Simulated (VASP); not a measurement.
Wanted: the native input for a VASP 6.6.1 run.

```yaml
Task: single point
Functional: PBEsol
Dispersion: D3(BJ)
Potentials_or_basis: VASP PAW PBE potentials, release 64 (Na_pv, Cl)
Cutoff: 500 eV
k_mesh: 12 × 12 × 12
Occupations: gaussian, width 0.02 eV
Spin: no spin polarisation
Dipole_correction: no
Further_INCAR_settings: ALGO = Normal; EDIFF = 1e-06; NBANDS = 14
```

The structure of NaCl lies in POSCAR:

```
NaCl
1.0
    0.0000000000      2.3413172025      2.3413172025
    2.3413172025      0.0000000000      2.3413172025
    2.3413172025      2.3413172025      0.0000000000
Na Cl
1 1
Direct
    0.0000000000      0.0000000000      0.0000000000
    0.5000000000      0.5000000000      0.5000000000
```

One way to write it, as run:

INCAR

```
ALGO = Normal ; EDIFF = 1E-6
ENCUT = 500 ; GGA = PS
GGA_COMPAT = False ; ISIF = 2
ISMEAR = 0 ; IVDW = 12
LASPH = True ; LCHARG = True
LELF = True ; LREAL = False
LVHAR = True ; LWAVE = False
NBANDS = 14 ; NELM = 120
PREC = Accurate ; SIGMA = 0.02
```

KPOINTS

```
k-points
0
Gamma
  12 12 12
```

Potentials or basis: VASP PAW PBE potentials, release 64 (Na_pv, Cl).

Run with:

```bash
$ cat potpaw_PBE.64/Na_pv/POTCAR potpaw_PBE.64/Cl/POTCAR > POTCAR
$ mpirun -np 1 vasp_std > vasp.out
```

Results of the run:

The pressure is 45.8 GPa and the band gap on the k mesh is 6.45 eV (least direct gap 7.84 eV). The dispersion energy per atom is -0.340 eV.

Caveat: the cell stands under pressure; the PAW data sets were made with another functional, which shifts forces and pressure a little.

Wall time 16 s on 1 thread of Intel(R) Xeon(R) Processor (Emerald Rapids), with other jobs on the host, peak memory 0.15 GiB.
